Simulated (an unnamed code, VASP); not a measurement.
# SrAgI3 in VASP and in the unnamed code

Contents of INCAR:

```
ALGO = Normal
EDIFF = 1E-6
EDIFFG = -0.04
ENCUT = 600
GGA = PE
IBRION = 2
ISIF = 3
ISMEAR = 0
LASPH = T
LCHARG = F
LREAL = F
LWAVE = F
NELM = 60
NSW = 90
PREC = Accurate
SIGMA = 0.1
```

File KPOINTS:

```
k-points
0
Gamma
  4 4 4
```

File POSCAR:

```
SrAgI3
1.0
    5.4065827300      0.0000000000      0.0000000000
    0.0000000000      5.4065827300      0.0000000000
    0.0000000000      0.0000000000      7.3696452300
Sr Ag I
1 1 3
Direct
    0.0000000000      0.0000000000      0.5000000000
    0.0000000000      0.0000000000      0.0000000000
    0.5000000000      0.5000000000      0.5000000000
    0.5000000000      0.0000000000      0.0000000000
    0.0000000000      0.5000000000      0.0000000000
```

Input for the unnamed code:

```yaml
crystal:
  lattice:
    - [5.40658273, 0.0, 0.0]
    - [0.0, 5.40658273, 0.0]
    - [0.0, 0.0, 7.36964523]
  atoms:
    - { symbol: Sr, position: [0.0, 0.0, 0.5] }
    - { symbol: Ag, position: [0.0, 0.0, 0.0] }
    - { symbol: I, position: [0.5, 0.5, 0.5] }
    - { symbol: I, position: [0.5, 0.0, 0.0] }
    - { symbol: I, position: [0.0, 0.5, 0.0] }
basis:
  ecutwfc: 420
kpoints:
  mp_grid: { grid: [4, 4, 4] }
hamiltonian:
  xc: pbe
scf:
  occupations: { method: gaussian, width: 0.1 }
  lower_state_search: "off"
output:
  forces: true
  stress: true
  eigenvalues: true
relax:
  adjacent_minimum: "off"
  f_tol: 0.04
  max_steps: 70
  cell: { stress_tol: 0.4 }
```

Alike in both runs: task relaxation of cell and atoms; functional PBE; k mesh 4 × 4 × 4; occupations gaussian, width 0.1 eV; no spin polarisation.

```csv
,VASP,unnamed code
version,VASP 6.6.1,unnamed code
potentials or method,"VASP PAW PBE potentials, release 64 (Sr_sv, Ag, I)","scalar-relativistic, plane waves, PAW"
plane-wave cutoff (eV),600,420
valence electrons in the cell,42,80
```

The unnamed code gave:

```
gap on the k mesh at the Fermi level, each at its own relaxed structure (eV)  : none
relaxed volume (Å³/atom)                                                      : 40.88
relaxed length of the cell vector where the two differ most in proportion (Å) : 6.702
```

Q: Which values does VASP return?

A: gap on the k mesh at the Fermi level, each at its own relaxed structure (eV): none; relaxed volume (Å³/atom): 40.91; relaxed length of the cell vector where the two differ most in proportion (Å): 6.711.

A gap of «none» marks a metal or a gap that the smearing closes. VASP's potentials hold 42 valence electrons a cell and the unnamed code's 80, so a difference there can come from the potentials and not from the codes.

Spin-orbit coupling is off throughout.

Cost of the runs:

|  | VASP | unnamed code |
| --- | --- | --- |
| wall time | not given | 54 s |
| run on | 1 core | 1 thread |
| processor | Intel Xeon Platinum 8259CL (Skylake/Cascade Lake) | Intel Xeon Platinum 8259CL (Skylake/Cascade Lake) |
| launch command | `mpirun -np 1 vasp_std > vasp.out` | `dft run input.yaml --threads 1 --pin off --max-ram 2560MiB --backend cpu --events-out ev --progress --plain --runs-dir out` |

Each run was timed once on a shared host, so it is rough. The unnamed code's time covers its whole relaxation, of 5 steps. The unnamed code was a development build. These times show the scale of the cost.
